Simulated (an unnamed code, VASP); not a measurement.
# BaTiO3 in VASP and in the unnamed code

```
CELL_PARAMETERS angstrom
3.97232 0.00000 0.00000
0.00000 3.97232 0.00000
0.00000 0.00000 4.11238
ATOMIC_POSITIONS crystal
Ba 0.00000 0.00000 0.01085
Ti 0.50000 0.50000 0.47453
O 0.50000 0.50000 0.03157
O 0.50000 0.00000 0.51464
O 0.00000 0.50000 0.51464
```

Change from the starting cell: all Ba atoms moved +0.075 Å, as atom 1 along Cartesian [0 0 1].

Alike in both runs: task single point; functional r2SCAN; k mesh 8 × 8 × 8; occupations gaussian, width 0.05 eV; no spin polarisation.

|  | VASP | unnamed code |
| --- | --- | --- |
| version | VASP 6.6.1 | unnamed code |
| potentials or method | VASP PAW PBE potentials, release 64 (Ba_sv, Ti_sv, O) | scalar-relativistic, plane waves, PAW |
| plane-wave cutoff (eV) | 520 | 500 |
| valence electrons in the cell | 40 | 40 |

```tsv
	VASP	unnamed code	unnamed code less VASP
gap on the k mesh at the Fermi level (eV)	2.18	2.20	+0.017
least direct gap on the mesh (eV)	2.69	2.68	-0.012
pressure (GPa)	1.9	0.0	-1.92
traceless stress, the component that is largest in VASP (GPa)	-0.14	-0.23	-0.089
rms of the force components (eV/Å)	0.172	0.140	-0.0317
```

VASP's potentials were made for PBE, not for r2SCAN. Atom by atom the forces differ by 0.062 eV/Å (rms over components). With one functional, cell and mesh, what is left measures potentials, basis and numerics.

Neither program's run includes spin-orbit coupling.

How long it took:

|  | VASP | unnamed code |
| --- | --- | --- |
| wall time | not given | 43 s |
| run on | 1 core | 1 thread |
| processor | Intel Xeon Platinum 8488C (Sapphire Rapids) | Intel Xeon at 2.5 GHz (Skylake/Cascade Lake) |
| launch command | `mpirun -np 1 vasp_std > vasp.out` | `dft run input.yaml --threads 1 --pin off --max-ram 2560MiB --backend cpu --events-out ev --progress --plain --runs-dir out` |

Each run was timed once on a shared host, so it is rough. A time includes anything else that the run computed. The unnamed code was a development build. These times show the scale of the cost.
